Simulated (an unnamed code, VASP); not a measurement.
# One calculation of Ti3SnO8, two programs

```xyz
12
Lattice="3.8394 -0.0002 -0.0008 -0.0002 3.8409 -0.0031 -0.0020 -0.0082 10.0394" Properties=species:S:1:pos:R:3 pbc="T T T"
Ti    1.9170    1.9174    5.0184
Ti    3.8370    1.9110    2.6354
Ti    1.9216   -0.0038    7.4006
Sn    0.0011   -0.0013    0.0001
O    -0.0012    1.9108    4.6157
O     1.9185   -0.0086    9.4278
O    -0.0024    0.0013    2.1751
O     1.9168    1.9160    7.0000
O     0.0011    1.9199    0.6095
O     1.9203   -0.0058    5.4221
O    -0.0020   -0.0039    7.8637
O     1.9180    1.9235    3.0356
```

Change from the starting cell: cell x1, atoms moved at random (sigma 0.05 Å) and cell strained at random (1.5 %), then relaxed without symmetry.

Alike in both runs: functional PBE; k mesh 4 × 4 × 2; occupations gaussian, width 0.1 eV; no spin polarisation.

The unnamed code relaxed the structure, and its values are those at the end. VASP's run is a single point on that final structure, the one shown.

|  | VASP | unnamed code |
| --- | --- | --- |
| version | VASP 6.6.1 | unnamed code |
| potentials or method | VASP PAW PBE potentials, release 64 (Ti_sv, Sn_d, O), cutoff 520 eV | scalar-relativistic, plane waves, PAW |
| valence electrons in the cell | 98 | 98 |

|  | VASP | unnamed code | unnamed code less VASP |
| --- | --- | --- | --- |
| gap on the k mesh at the Fermi level (eV) | 2.11 | 2.13 | +0.022 |
| least direct gap on the mesh (eV) | 2.27 | 2.29 | +0.021 |
| pressure (GPa) | 0.6 | 0.0 | -0.61 |
| rms of the force components (eV/Å) | 0.011 | 0.002 | -0.0084 |

Cost of the runs:

|  | unnamed code | VASP |
| --- | --- | --- |
| wall time | 16 s | not given |
| run on | 4 threads | 1 core |
| processor | AMD EPYC 9R45 (Zen 5) | virtual AMD Turin |
| launch command | `dft run input.yaml --threads 4 --pin off --max-ram 8192MiB --backend cpu --events-out ev --progress --plain --runs-dir out` | `mpirun -np 1 vasp_std > vasp.out` |

Each run was timed once on a shared host, so it is rough. The unnamed code's time covers its whole relaxation, of 8 steps. The unnamed code was a development build.
